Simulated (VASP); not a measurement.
A run of VASP 6.6.1 is set up as follows.

The input INCAR:

```
PREC = Accurate
ENCUT = 500
EDIFF = 1E-6
ISMEAR = -1
SIGMA = 0.1
LREAL = False
LASPH = True
NELM = 120
ALGO = Normal
ISIF = 2
LWAVE = False
LCHARG = False
GGA = PE
NBANDS = 10
GGA_COMPAT = False
```

The input KPOINTS:

```
Automatic mesh
0
Gamma
  15 15 15
```

The input POSCAR:

```
Ir
1.0
    0.0000000000      1.8964440000      1.9156000000
    1.8964440000      0.0000000000      1.9156000000
    1.8964440000      1.8964440000      0.0000000000
Ir
1
Direct
    0.0000000000      0.0000000000      0.0000000000
```

Potentials or basis: VASP PAW PBE potentials, release 64 (Ir).

Run with:

```console
$ cat potpaw_PBE.64/Ir/POTCAR > POTCAR
$ mpirun -np 1 vasp_std > vasp.out
```

(1) Predict the pressure.

(2) What does it give for the band gap on the k mesh?

## Answers

(1) 21.0 GPa.

(2) zero (an odd number of electrons rules out a gap without spin polarisation).

Caveat: the cell stands under pressure; spin-orbit coupling is left out, which moves the levels of the heavy elements.

The PBE single point behind this took 28 s of wall time on one MPI rank of Intel Xeon 8481C. The host was shared, so the time is rough.
